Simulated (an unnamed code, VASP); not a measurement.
# One calculation of AgAu, two programs

```
CELL_PARAMETERS angstrom
1.22938 0.70978 3.98998
-1.22938 0.70978 3.98998
0.00000 -1.41956 3.98998
ATOMIC_POSITIONS crystal
Ag 0.00000 0.00000 0.00000
Au 0.50000 0.50000 0.50000
```

Change from the starting cell: volume scaled by 0.6, PAW files.

Alike in both runs: task electric field gradients; functional LDA; k mesh 14 × 14 × 14; occupations fermi-dirac, width 0.05 eV; no spin polarisation.

|  | VASP | unnamed code |
| --- | --- | --- |
| version | VASP 6.6.1 | unnamed code |
| potentials or method | VASP PAW LDA potentials, release 64 (Ag, Au) | PAW with the unnamed code's default frozen-core files, scalar-relativistic |
| plane-wave cutoff (eV) | 520 | 420 |
| valence electrons in the cell | 22 | 38 |

The unnamed code gave:

* pressure (GPa): 249.5
* traceless stress, the component that is largest in VASP (GPa): 2.63
* size of Vzz on the site where it differs most (V/Å²): 70.2

Q: What did VASP give for the same quantities?

A: Pressure (GPa): 252.9; traceless stress, the component that is largest in VASP (GPa): 2.53; size of Vzz on the site where it differs most (V/Å²): 104.4.

LDA's correlation is that of Perdew and Zunger in VASP and of Perdew and Wang (1992) in the unnamed code. Both programs put the cell under a high pressure, so it lies far from rest at this level. VASP's potentials hold 22 valence electrons a cell and the unnamed code's 38, so a difference there can come from the potentials and not from the codes.

Neither program's run includes spin-orbit coupling. Noted on VASP's run: the cell as given lies far from equilibrium.

Cost of the runs:

|  | VASP | unnamed code |
| --- | --- | --- |
| wall time | not given | 5.5 s |
| run on | 1 core | 1 thread |
| processor | Intel Xeon 6975P-C (Granite Rapids) | Intel Xeon 6975P-C (Granite Rapids) |
| launch command | `mpirun -np 1 vasp_std > vasp.out` | `dft run input.yaml --threads 1 --pin off --max-ram 2048MiB --backend cpu --events-out ev --progress --plain --runs-dir out` |

Each run was timed once on a host shared with other jobs, which can slow it. A run may also have computed things that aren't shown. The unnamed code was a development build. These times show the scale of the cost.
